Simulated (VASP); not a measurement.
# CdTe (Imm2) in VASP: settings compared

The runs below take CdTe through single point, with PBEsol, revPBE.

Program: VASP 6.6.1. These are calculated values, not measurements. Logs are shortened: lines on timing, memory, paths and dates and some standing lists are left out, and cuts for length are marked.

**1. The cell of the first run**

It takes space group Imm2 (No. 44, orthorhombic). Conventional cell: a = 4.531 Å, b = 4.646 Å, c = 6.489 Å, α = 90.00°, β = 90.00°, γ = 90.00°. Cd (site symmetry mm2) has 4 Te at 2.79 to 2.83 Å within 3.7 Å. Te (site symmetry mm2) has 4 Cd at 2.79 to 2.83 Å within 3.7 Å.

**2. Single point, PBEsol (strain +0.0250 x Voigt [0, 0, 0, 1, 0, 0])**

INCAR reads:

```
SYSTEM = CdTe
  PREC = Accurate
  ENCUT = 500
  EDIFF = 1E-6
  ISMEAR = 0
  SIGMA = 0.05
  LREAL = .False.
  LASPH = .True.
  NELM = 120
  ALGO = Normal
  ISIF = 2
  LWAVE = .False.
  LCHARG = .False.
  GGA = PS
  NBANDS = 16
  GGA_COMPAT = .False.
```

KPOINTS reads:

```
Automatic mesh
0
Gamma
  8 8 8
  0 0 0
```

POSCAR reads:

```
CdTe
1.0
    0.0000000000      3.2852299211      3.2852299211
    3.2446715270      0.0405583941      3.2446715270
    3.2446715270      3.2446715270      0.0405583941
Cd Te
1 1
Direct
    0.0000000000      0.0000000000      0.0000000000
    0.7500000000      0.7500000000      0.7500000000
```

Potentials or basis: VASP PAW PBE potentials, release 64 (Cd, Te).

Started as:

```console
$ cat potpaw_PBE.64/Cd/POTCAR potpaw_PBE.64/Te/POTCAR > POTCAR
$ mpirun -np 1 vasp_std > vasp.out
```

OUTCAR:

```text
SYSTEM = CdTe
   PREC = Accurate
   ENCUT = 500
   EDIFF = 1E-6
   ISMEAR = 0
   LREAL = .False.
   LASPH = .True.
   NELM = 120
   ISIF = 2
   GGA = PS

 ion  position               nearest neighbor table
   1  0.000  0.000  0.000-   2 2.79   2 2.79   2 2.83   2 2.83
   2  0.750  0.750  0.750-   1 2.79   1 2.79   1 2.83   1 2.83

  LATTYP: Found a body centered orthorhombic cell.
 ALAT       =     4.5313002479
 B/A-ratio  =     1.0253164557
 C/A-ratio  =     1.4321149999

  Lattice vectors:

 A1 = (  -3.2446715270,   3.2446715270,   0.0405583941)
 A2 = (  -3.2446715270,  -3.2446715270,  -0.0405583941)
 A3 = (   3.2446715270,   0.0405583941,   3.2446715270)

Analysis of symmetry for initial positions (statically):
=====================================================================
 Subroutine PRICEL returns:
 Original cell was already a primitive cell.

 Routine SETGRP: Setting up the symmetry group for a
 body centered orthorhombic supercell.

 Subroutine GETGRP returns: Found  4 space group operations
 (whereof  4 operations were pure point group operations)
 out of a pool of  8 trial point group operations.

The static configuration has the point symmetry C_2v.

Analysis of symmetry for dynamics (positions and initial velocities):
=====================================================================
 Subroutine PRICEL returns:
 Original cell was already a primitive cell.

 Routine SETGRP: Setting up the symmetry group for a
 body centered orthorhombic supercell.

 Subroutine GETGRP returns: Found  4 space group operations
 (whereof  4 operations were pure point group operations)
 out of a pool of  8 trial point group operations.

The dynamic configuration has the point symmetry C_2v.

 Subroutine INISYM returns: Found  4 space group operations
 (whereof  4 operations are pure point group operations),
 and found     1 'primitive' translations

----------------------------------------------------------------------------------------

                                     Primitive cell

  volume of cell :      68.3084

  direct lattice vectors                    reciprocal lattice vectors
     0.000000000  3.285229921  3.285229921    -0.154098803  0.152196349  0.152196349
     3.244671527  0.040558394  3.244671527     0.154098803 -0.156049421  0.156049421
     3.244671527  3.244671527  0.040558394     0.154098803  0.156049421 -0.156049421

  length of vectors
[... 82 lines left out ...]
   EDIFF  = 0.1E-05   stopping-criterion for ELM
   LREAL  =      F    real-space projection
   EDIFFG = 0.1E-04   stopping-criterion for IOM
   NSW    =      0    number of steps for IOM
   IBRION =     -1    ionic relax: 0-MD 1-quasi-New 2-CG
   NFREE  =      0    steps in history (QN), initial steepest desc. (CG)
   ISIF   =      2    stress and relaxation
   ISYM   =      2    0-nonsym 1-usesym 2-fastsym
   POTIM  = 0.5000    time-step for ionic-motion
   TEBEG  =    0.0;   TEEND  =   0.0 temperature during run
   PSTRESS=    0.0 pullay stress
   NELECT =      18.0000    total number of electrons
   NUPDOWN=      -1.0000    fix difference up-down
   EMIN   =  10.00;   EMAX   =-10.00  energy-range for DOS
   EFERMI =   0.00;   METHOD = LEGACY
   ISMEAR =     0;   SIGMA  =   0.05  broadening in eV -4-tet -1-fermi 0-gaus
   EFERMI_NEDOS =   21; number of points for ismear=-14 and -15
   IALGO  =     38    algorithm
   IMIX   =      4    mixing-type and parameters
     AMIX     =   0.40;   BMIX     =  1.00
     AMIX_MAG =   1.60;   BMIX_MAG =  1.00
  volume/ion in A,a.u.               =      34.15       230.48
  Fermi-wavevector in a.u.,A,eV,Ry     =   1.049561  1.983382 14.987873  1.101578
  Thomas-Fermi vector in A             =   2.184528
   LORBIT       =      0    0 simple, 1 ext, 2 COOP (PROOUT), +10 PAW based schemes
   GGA     = PS    functional components
   LHFCALC =     F    Hartree Fock is set to
   AEXX    =    0.0000 exact exchange contribution
   IVDW    =     0    specifies the selected vdW correction
   LEPSILON=     F    determine dielectric tensor
   LRPA    =     F    only Hartree local field effects (RPA)
 non-spin polarized calculation
 Gauss-broadening in eV      SIGMA  =   0.05
  energy-cutoff  :      500.00
  volume of cell :       68.31
 maximum number of plane-waves:      1754
 NGX is ok and might be reduce to    36
   NGX = 17   NGY = 17   NGZ = 17

 number of electron      17.9999998 magnetization

 Free energy of the ion-electron system (eV)
  ---------------------------------------------------
  ext. energy  EPLUGINS =         0.00000000
  ---------------------------------------------------
  free energy    TOTEN  =        -5.48437852 eV

  energy without entropy =       -5.48437852  energy(sigma->0) =       -5.48437852

 E-fermi :   2.4514     XC(G=0):  -8.7648

 val. band max:        2.2174869300   @ k =   0.0000   0.0000   0.0000
 cond. band min:       2.8317365797   @ k =   0.0000   0.0000   0.0000
 fundamental gap:      0.6142496498
 Fermi energy:         2.4513950660

 k-point     1 :       0.0000    0.0000    0.0000
  band No.  band energies     occupation
      1      -9.0155      2.00000
      2      -6.0779      2.00000
      3      -6.0660      2.00000
      4      -6.0548      2.00000
      5      -5.8039      2.00000
      6      -5.8036      2.00000
[... 433 lines left out ...]
      3      -5.9582      2.00000
      4      -5.8740      2.00000
      5      -5.7845      2.00000
      6      -5.6283      2.00000
[... 8 lines left out ...]
     15      12.4474      0.00000
     16      12.9490      0.00000

 [... further k-points ...]

------------------------ aborting loop because EDIFF is reached ----------------------------------------

  FORCE on cell =-STRESS in cart. coord.  units (eV):
  Direction    XX          YY          ZZ          XY          YZ          ZX
  --------------------------------------------------------------------------------------
  -------------------------------------------------------------------------------------
  Total        0.0846368      0.0880616      0.0880616      0.0000000     -0.4050693      0.0000000
  in kB        1.9851595      2.0654876      2.0654876      0.0000000     -9.5009172      0.0000000
  external PRESSURE =       2.0387116 kB  Pullay stress =       0.0000000 kB

 VOLUME and BASIS-vectors are now :
 -----------------------------------------------------------------------------
  energy-cutoff  :      500.00
  volume of cell :       68.31
      direct lattice vectors                 reciprocal lattice vectors
     0.000000000  3.285229921  3.285229921    -0.154098803  0.152196349  0.152196349
     3.244671527  0.040558394  3.244671527     0.154098803 -0.156049421  0.156049421
     3.244671527  3.244671527  0.040558394     0.154098803  0.156049421 -0.156049421

 POSITION                                       TOTAL-FORCE (eV/Angst)
 -----------------------------------------------------------------------------------
      0.00000      0.00000      0.00000        -0.147602      0.000000     -0.000000
      4.86701      4.92784      4.92784         0.147602      0.000000      0.000000
 -----------------------------------------------------------------------------------
    total drift:                               -0.000021     -0.000000     -0.000000

  FREE ENERGIE OF THE ION-ELECTRON SYSTEM (eV)
  ---------------------------------------------------
  free  energy   TOTEN  =        -5.4843785206 eV

  energy  without entropy=       -5.4843785206  energy(sigma->0) =       -5.48437852
```

OSZICAR:

```text
N       E                     dE             d eps       ncg     rms          rms(c)
DAV:   1     0.989715257417E+02    0.98972E+02   -0.81142E+03  3056   0.946E+02
DAV:   2    -0.222234684812E+01   -0.10119E+03   -0.96447E+02  3664   0.234E+02
DAV:   3    -0.570834611278E+01   -0.34860E+01   -0.34809E+01  3720   0.454E+01
DAV:   4    -0.574013509070E+01   -0.31789E-01   -0.31787E-01  4600   0.382E+00
DAV:   5    -0.574020259778E+01   -0.67507E-04   -0.67507E-04  3840   0.168E-01    0.542E+00
DAV:   6    -0.550305662899E+01    0.23715E+00   -0.43527E-01  3680   0.829E+00    0.452E+00
DAV:   7    -0.548525542294E+01    0.17801E-01   -0.99792E-02  3816   0.209E+00    0.182E+00
DAV:   8    -0.548435518764E+01    0.90024E-03   -0.99358E-03  3368   0.114E+00    0.475E-01
DAV:   9    -0.548432937536E+01    0.25812E-04   -0.75255E-04  3656   0.296E-01    0.110E-01
DAV:  10    -0.548435753114E+01   -0.28156E-04   -0.10406E-04  3760   0.948E-02    0.536E-02
DAV:  11    -0.548438045804E+01   -0.22927E-04   -0.45210E-05  3544   0.396E-02    0.369E-02
DAV:  12    -0.548437866368E+01    0.17944E-05   -0.35766E-06  3664   0.130E-02    0.194E-02
DAV:  13    -0.548437852061E+01    0.14307E-06   -0.48032E-07  2672   0.344E-03
   1 F= -.54843785E+01 E0= -.54843785E+01  d E =-.172391E-13
```

stdout:

```text
POSCAR found type information on POSCAR CdTe
 POSCAR found :  2 types and       2 ions
 scaLAPACK will be used
 -----------------------------------------------------------------------------
|                                                                             |
|                                                                             |
|     You enforced a specific xc type in the INCAR file but a different       |
|     I HOPE YOU KNOW WHAT YOU ARE DOING!                                     |
|                                                                             |
 -----------------------------------------------------------------------------

 LDA part: xc-table for (Slater+PW92), standard interpolation
 POSCAR, INCAR and KPOINTS ok, starting setup
 FFT: planning ... GRIDC
 FFT: planning ... GRID_SOFT
 FFT: planning ... GRID
 WAVECAR not read
 entering main loop
```

It took 1.8 min on 1 thread of AMD EPYC 9R45 (Zen 5), shared host; peak memory 0.23 GiB.

What came out:

```yaml
Free_energy: -5.4844 eV
Pressure: 0.2 GPa
Largest_force: 0.148 eV/Å
Band_gap_on_the_k_mesh: 0.61 eV
```

Forces in eV/Å, atoms in the order of the input:
```
Cd  -0.148  0.000  0.000
Te   0.148  0.000  0.000
```

Caveat: the cell differs from its parent crystal (strain +0.0250 x Voigt [0, 0, 0, 1, 0, 0]); the PAW data sets were made with another functional, which shifts forces and pressure a little; spin-orbit coupling is left out, which moves the levels of the heavy elements.

(Part 1 of 2 ends here.)
